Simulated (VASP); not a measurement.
# Ga32O47 (a cell with a defect) in VASP: single point with PBE

Aim: the single point of Ga32O47 (a cell with a defect) with PBE.

Everything below comes from runs of VASP 6.6.1. Logs are shortened: lines on timing, memory, paths and dates and some standing lists are left out, and cuts for length are marked.

## 1. The cell of the first run

The cell holds a defect, 79 atoms: a = 10.798 Å, b = 10.798 Å, c = 10.798 Å, α = 55.86°, β = 55.86°, γ = 55.86°.

## 2. Single point, PBE

File INCAR:

```
SYSTEM = Ga32O47
PREC = Accurate
ENCUT = 520
EDIFF = 1E-6
ISMEAR = -1
SIGMA = 0.01
LREAL = Auto
LASPH = .TRUE.
NELM = 120
ALGO = Normal
ISIF = 2
LWAVE = .FALSE.
LCHARG = .FALSE.
GGA = PE
NBANDS = 394
GGA_COMPAT = .FALSE.
```

File KPOINTS:

```
Automatic mesh
0
G
  1 1 1
  0 0 0
```

File POSCAR:

```
Ga32O47
1.0
    5.0579508900      2.9202093400      9.0826160100
   -5.0579508900      2.9202093400      9.0826160100
    0.0000000000     -5.8404185800      9.0826160400
Ga O
32 47
Direct
    0.4115528240      0.4339460822      0.4271131887
    0.3203484559      0.3183863965      0.3213561590
    0.0722195138      0.0722074536      0.0716481145
    0.1863711819      0.1762233965      0.1707735603
    0.4304901556      0.4286973347      0.9269313937
    0.3250150067      0.3289260767      0.8143046247
    0.0733993360      0.0722761539      0.5696329605
    0.1753141736      0.1782798015      0.6791477998
    0.4275428900      0.9273474660      0.4277764407
    0.3226268634      0.8208596567      0.3231795787
    0.0737687912      0.5729841958      0.0692736501
    0.1763272656      0.6778530920      0.1792072681
    0.4251759083      0.9152585631      0.9347207205
    0.3191014887      0.8211156552      0.8211649024
    0.0657827973      0.5767612659      0.5740963817
    0.1759012337      0.6820113276      0.6768811550
    0.9280665219      0.4317708768      0.4301703445
    0.8405020060      0.3269296015      0.3106619259
    0.5722138833      0.0712665521      0.0746748836
    0.6793768116      0.1775469094      0.1775481739
    0.9316066990      0.4268091919      0.9263443532
    0.8222785832      0.3219346583      0.8239594695
    0.5676799082      0.0631777777      0.5760572569
    0.6828222540      0.1772611966      0.6855521861
    0.9274773634      0.9315982021      0.4271453828
    0.8224412748      0.8216472773      0.3229773208
    0.5748534132      0.5667952092      0.0758241835
    0.6785458600      0.6793007111      0.1774712249
    0.9273867028      0.9279778513      0.9288426550
    0.8206595622      0.8233359424      0.8206934078
    0.5721258929      0.5757083713      0.5706517938
    0.6777331569      0.6752483562      0.6812441945
    0.3811026215      0.2215530296      0.0188225655
    0.2241578778      0.0280790661      0.3723045959
    0.0341181219      0.3735488592      0.2198356005
    0.1229319117      0.2756842845      0.4742365125
    0.4731874615      0.1239705477      0.2761996206
    0.2782727282      0.4716579589      0.1249134093
    0.3742678227      0.2233745031      0.5235151659
    0.2264097038      0.0264809141      0.8744042014
    0.0266319983      0.3757502556      0.7230913946
    0.1309007518      0.2763555053      0.9683818803
    0.4902311434      0.1591561614      0.7277818901
    0.2737063455      0.4793536566      0.6222243837
    0.3757901150      0.7174632624      0.0306867944
    0.2175343832      0.5270530072      0.3775761997
    0.0254743585      0.8757163030      0.2239668902
    0.1235675103      0.7797761355      0.4721267002
    0.4742885646      0.6213152986      0.2797831374
    0.2792267807      0.9719543449      0.1233137316
    0.3745138652      0.7248205484      0.5267498520
    0.2250288843      0.5290324291      0.8722395186
    0.0251002302      0.8778259869      0.7225406047
    0.1244116497      0.7769221371      0.9741966718
    0.4735810788      0.6267136451      0.7769978928
    0.2766531881      0.9739887449      0.6245607577
    0.8762932307      0.2230674340      0.0268823679
    0.7209203591      0.0340578182      0.3764366020
    0.5292379086      0.3715096077      0.2295976378
    0.9748921866      0.1266567859      0.2738587271
    0.7792961539      0.4730128321      0.1243687225
    0.8725002255      0.2255904252      0.5233326229
    0.7224253870      0.0254172355      0.8782375682
    0.5314260454      0.3796422467      0.7207464805
    0.6254203909      0.2771362659      0.9752823879
    0.9720306884      0.1254908360      0.7770565661
    0.7774197467      0.4739563416      0.6261683287
    0.8757466341      0.7235203637      0.0262721622
    0.7236444986      0.5249545504      0.3750211693
    0.5272918084      0.8741801112      0.2237026972
    0.6245224051      0.7784529230      0.4738259114
    0.9730979138      0.6255613247      0.2763922855
    0.7768887636      0.9732384360      0.1266831794
    0.8710586744      0.7264125488      0.5275542059
    0.7232528509      0.5258762805      0.8772726622
    0.5249596954      0.8725039951      0.7289060643
    0.6241501225      0.7780788610      0.9735352178
    0.9719148037      0.6267870952      0.7763211069
    0.7760281353      0.9784945139      0.6213779677
```

Potentials or basis: VASP PAW PBE potentials, release 64 (Ga_d, O).

Started as:

```console
cat potpaw_PBE.64/Ga_d/POTCAR potpaw_PBE.64/O/POTCAR > POTCAR
mpirun -np 1 vasp_gam > vasp.out
```

OUTCAR:

```text
SYSTEM = Ga32O47
   PREC = Accurate
   ENCUT = 520
   EDIFF = 1E-6
   ISMEAR = -1
   LREAL = Auto
   LASPH = .TRUE.
   NELM = 120
   ISIF = 2
   GGA = PE

 ion  position               nearest neighbor table
   1  0.412  0.434  0.427-  44 1.93  49 1.95  46 1.99  59 2.06  39 2.08   2 2.84  15 2.91
   2  0.320  0.318  0.321-  37 1.93  38 1.93  36 1.94  39 2.10  46 2.16  59 2.17   1 2.84
   3  0.072  0.072  0.072-  57 1.94  47 1.95  40 1.96  60 2.10  50 2.12  42 2.13   4 2.88
   4  0.186  0.176  0.171-  33 1.93  34 1.95  35 1.97  50 2.08  42 2.10  60 2.14   3 2.88  18 2.91

   5  0.430  0.429  0.927-  65 1.95  55 1.95  38 1.95  64 2.09  52 2.12  33 2.13   6 2.89
   6  0.325  0.329  0.814-  44 1.94  43 1.95  42 1.96  52 2.09  33 2.10  64 2.12   5 2.89
   7  0.073  0.072  0.570-  53 1.94  34 1.95  62 1.99  36 2.08  56 2.11  66 2.13   8 2.88
   8  0.175  0.178  0.679-  41 1.95  40 1.96  39 1.97  66 2.09  56 2.11  36 2.11   7 2.88
   9  0.428  0.927  0.428-  37 1.95  71 1.95  56 1.95  51 2.09  70 2.10  34 2.10  10 2.87
  10  0.323  0.821  0.323-  48 1.95  49 1.96  50 1.97  51 2.10  70 2.11  34 2.11   9 2.87
  11  0.074  0.573  0.069-  52 1.94  35 1.95  68 1.95  54 2.09  38 2.12  72 2.12  12 2.88
  12  0.176  0.678  0.179-  46 1.94  45 1.94  47 1.95  72 2.09  54 2.10  38 2.12  11 2.88
  13  0.425  0.915  0.935-  50 1.93  77 1.93  45 2.02  76 2.05  40 2.07  14 2.85
  14  0.319  0.821  0.821-  55 1.93  54 1.93  56 1.94  76 2.13  40 2.13  45 2.17  13 2.85
  15  0.066  0.577  0.574-  74 1.94  41 1.96  46 1.97  78 2.08  48 2.11  44 2.11  16 2.89   1 2.91

  16  0.176  0.682  0.677-  53 1.94  51 1.95  52 1.95  44 2.10  48 2.11  78 2.11  15 2.89
  17  0.928  0.432  0.430-  72 1.93  67 1.93  36 1.93  69 2.13  62 2.15  35 2.18  18 2.84
  18  0.841  0.327  0.311-  61 1.93  60 1.93  35 1.98  62 2.06  69 2.07  17 2.84   4 2.91
  19  0.572  0.071  0.075-  63 1.95  70 1.95  33 1.95  37 2.07  73 2.10  65 2.12  20 2.87
  20  0.679  0.178  0.178-  58 1.94  57 1.95  59 1.95  65 2.09  73 2.09  37 2.13  19 2.87
  21  0.932  0.427  0.926-  78 1.95  42 1.95  61 1.96  41 2.09  57 2.11  75 2.12  22 2.88
  22  0.822  0.322  0.824-  65 1.95  66 1.95  67 1.96  57 2.10  75 2.10  41 2.10  21 2.88
  23  0.568  0.063  0.576-  76 1.89  58 1.91  39 1.96  43 1.96  79 2.14
  24  0.683  0.177  0.686-  63 1.89  62 1.92  64 1.95  43 1.97  79 2.14
  25  0.927  0.932  0.427-  79 1.93  48 1.94  60 1.95  58 2.10  47 2.11  74 2.13  26 2.90
  26  0.822  0.822  0.323-  73 1.95  72 1.95  71 1.95  74 2.09  47 2.10  58 2.18  25 2.90
  27  0.575  0.567  0.076-  59 1.94  75 1.94  45 1.97  61 2.09  49 2.10  77 2.14  28 2.89
  28  0.679  0.679  0.177-  70 1.94  68 1.95  69 1.96  77 2.11  61 2.12  49 2.13  27 2.89
  29  0.927  0.928  0.929-  54 1.95  66 1.95  73 1.96  63 2.10  68 2.10  53 2.11  30 2.90
  30  0.821  0.823  0.821-  78 1.94  77 1.95  79 1.97  63 2.11  53 2.12  68 2.13  29 2.90
  31  0.572  0.576  0.571-  64 1.92  51 1.95  69 1.96  71 2.09  55 2.11  67 2.12  32 2.87
  32  0.678  0.675  0.681-  75 1.94  74 1.95  76 1.96  55 2.08  67 2.08  71 2.12  31 2.87
  33  0.381  0.222  0.019-   4 1.93  19 1.95   6 2.10   5 2.13
  34  0.224  0.028  0.372-   7 1.95   4 1.95   9 2.10  10 2.11
  35  0.034  0.374  0.220-  11 1.95   4 1.97  18 1.98  17 2.18
  36  0.123  0.276  0.474-  17 1.93   2 1.94   7 2.08   8 2.11
  37  0.473  0.124  0.276-   2 1.93   9 1.95  19 2.07  20 2.13
  38  0.278  0.472  0.125-   2 1.93   5 1.95  11 2.12  12 2.12
[... 326 lines left out ...]
   IMIX   =      4    mixing-type and parameters
     AMIX     =   0.40;   BMIX     =  1.00
     AMIX_MAG =   1.60;   BMIX_MAG =  1.00
  volume/ion in A,a.u.               =      10.19        68.76
  Fermi-wavevector in a.u.,A,eV,Ry     =   1.561144  2.950135 33.159731  2.437171
  Thomas-Fermi vector in A             =   2.664253
   LORBIT       =      0    0 simple, 1 ext, 2 COOP (PROOUT), +10 PAW based schemes
   GGA     = PE    functional components
   LHFCALC =     F    Hartree Fock is set to
   AEXX    =    0.0000 exact exchange contribution
   IVDW    =     0    specifies the selected vdW correction
   LEPSILON=     F    determine dielectric tensor
   LRPA    =     F    only Hartree local field effects (RPA)
 non-spin polarized calculation
  energy-cutoff  :      520.00
  volume of cell :      804.92
 maximum number of plane-waves:     10826
   NGX = 41   NGY = 41   NGZ = 41

 number of electron     698.0000019 magnetization

 Free energy of the ion-electron system (eV)
  ---------------------------------------------------
  ext. energy  EPLUGINS =         0.00000000
  ---------------------------------------------------
  free energy    TOTEN  =      -465.19730849 eV

  energy without entropy =     -465.19730849  energy(sigma->0) =     -465.19730849

 E-fermi :   6.1997     XC(G=0): -11.9067

 val. band max:        5.9256422432   @ k =   0.0000   0.0000   0.0000
 cond. band min:       7.7477129695   @ k =   0.0000   0.0000   0.0000
 fundamental gap:      1.8220707262
 Fermi energy:         6.1996668535

 k-point     1 :       0.0000    0.0000    0.0000
  band No.  band energies     occupation
      1     -14.6404      2.00000
      2     -13.9021      2.00000
      3     -13.8761      2.00000
      4     -13.8275      2.00000
      5     -13.8147      2.00000
      6     -13.7865      2.00000
[... 353 lines left out ...]
    360      10.1207      0.00000
    361      10.1278      0.00000
 [bands above 361 left out]

------------------------ aborting loop because EDIFF is reached ----------------------------------------

  FORCE on cell =-STRESS in cart. coord.  units (eV):
  Direction    XX          YY          ZZ          XY          YZ          ZX
  --------------------------------------------------------------------------------------
  -------------------------------------------------------------------------------------
  Total       20.9093913     18.9962254     15.1831740     -0.8577529      1.2063117     -0.1212592
  in kB       41.6199141     37.8117784     30.2219413     -1.7073476      2.4011503     -0.2413651
  external PRESSURE =      36.5512113 kB  Pullay stress =       0.0000000 kB

 VOLUME and BASIS-vectors are now :
 -----------------------------------------------------------------------------
  energy-cutoff  :      520.00
  volume of cell :      804.92
      direct lattice vectors                 reciprocal lattice vectors
     5.057950890  2.920209340  9.082616010     0.098854262  0.057073535  0.036700146
    -5.057950890  2.920209340  9.082616010    -0.098854262  0.057073535  0.036700146
     0.000000000 -5.840418580  9.082616040     0.000000000 -0.114147069  0.036700146

 POSITION                                       TOTAL-FORCE (eV/Angst)
 -----------------------------------------------------------------------------------
     -0.11326     -0.02549     11.55865         0.024067      0.094700      0.020347
      0.00992     -0.01162      8.72014        -0.007522      0.027892     -0.001476
      0.00006      0.00330      1.96253         0.016679      0.012505     -0.000261
      0.05133      0.06146      4.84438        -0.017476     -0.021347      0.014396
      0.00907     -2.90466     16.22263        -0.010634     -0.010645     -0.025590
     -0.01978     -2.84624     13.33551         0.002780     -0.065139     -0.027704
[... 71 lines left out ...]
      1.74564      0.13450     21.57142         0.024309      0.017011      0.004233
     -1.02406      1.49447     21.57939        -0.031909      0.033237      0.011552
 -----------------------------------------------------------------------------------
    total drift:                               -0.014120     -0.002101     -0.010478

  FREE ENERGIE OF THE ION-ELECTRON SYSTEM (eV)
  ---------------------------------------------------
  free  energy   TOTEN  =      -465.1973084906 eV

  energy  without entropy=     -465.1973084906  energy(sigma->0) =     -465.19730849
```

It took 17 min on 1 thread of AMD EPYC 7R43 (Zen 3), shared host; peak memory 0.93 GiB.

What came out:

- Free energy: -465.1973 eV
- Pressure: 3.7 GPa
- Largest force: 0.958 eV/Å
- Band gap on the k mesh: 1.82 eV

Forces on the atoms (eV/Å):
```
Ga   0.024  0.095  0.020
Ga  -0.008  0.028 -0.001
Ga   0.017  0.013  0.000
Ga  -0.017 -0.021  0.014
Ga  -0.011 -0.011 -0.026
Ga   0.003 -0.065 -0.028
Ga  -0.010 -0.010 -0.009
Ga   0.004  0.017  0.024
Ga   0.001  0.001  0.011
Ga  -0.025  0.039 -0.017
Ga  -0.006 -0.008 -0.013
Ga  -0.001  0.053  0.017
Ga  -0.104  0.227  0.151
Ga   0.018 -0.008  0.039
Ga   0.006  0.015 -0.013
Ga   0.018  0.000  0.014
Ga   0.006  0.001 -0.014
Ga  -0.064 -0.102 -0.078
Ga   0.000  0.007 -0.011
Ga  -0.003 -0.004  0.029
Ga  -0.022 -0.009  0.013
Ga   0.004  0.010 -0.014
Ga  -0.032  0.021  0.040
Ga  -0.007 -0.040 -0.060
Ga   0.008  0.026  0.000
Ga  -0.002  0.007 -0.003
Ga  -0.066  0.071 -0.023
Ga  -0.007  0.020  0.000
Ga   0.004  0.001  0.017
Ga   0.020  0.016  0.004
Ga   0.012 -0.001 -0.028
Ga   0.002  0.016 -0.004
O   -0.023 -0.015  0.057
O   -0.005 -0.007  0.003
O   -0.012 -0.015  0.007
O    0.009  0.011  0.018
O    0.001  0.000  0.027
O   -0.022  0.010  0.002
O    0.012  0.016  0.085
O   -0.012  0.014 -0.009
O    0.004  0.014  0.004
O   -0.033 -0.024 -0.006
O    0.244 -0.926 -0.048
O    0.086  0.020  0.006
O   -0.043  0.049  0.013
O   -0.017  0.016 -0.015
O   -0.003  0.009  0.007
O    0.019  0.007 -0.004
O   -0.030  0.056  0.011
O   -0.013  0.028  0.014
O    0.000  0.007 -0.008
O    0.011  0.000 -0.010
O    0.011  0.004 -0.009
O    0.002  0.007 -0.002
O    0.018 -0.008 -0.032
O   -0.001  0.007  0.012
O   -0.003  0.009 -0.002
O   -0.004  0.008  0.004
O   -0.029  0.054 -0.040
O    0.002  0.003  0.003
O   -0.015  0.003 -0.007
O   -0.003 -0.029  0.011
O    0.032  0.001  0.042
O    0.026  0.036 -0.122
O   -0.005  0.013 -0.027
O    0.008  0.011  0.000
O    0.003  0.006 -0.013
O    0.006  0.008 -0.007
O   -0.011  0.011  0.006
O   -0.004  0.010  0.005
O    0.008  0.007  0.000
O    0.009  0.010 -0.009
O   -0.005  0.007  0.007
O   -0.001  0.009  0.005
O    0.006  0.026  0.001
O    0.022  0.030 -0.046
O   -0.003  0.031 -0.002
O    0.024  0.017  0.004
O   -0.032  0.033  0.012
```

Stress tensor (GPa, compression positive):
```
 4.16 -0.17 -0.02
-0.17  3.78  0.24
-0.02  0.24  3.02
```

Levels at points of the mesh, in eV from the valence-band top:
| k point | band 347 | band 348 | band 349 | band 350 | band 351 | band 352 |
| --- | --- | --- | --- | --- | --- | --- |
| (0.00, 0.00, 0.00) | -2.01 | -1.98 | 0.00 | 1.82 | 2.87 | 3.35 |

Caveat: the k points lie up to 0.75 Å⁻¹ apart.
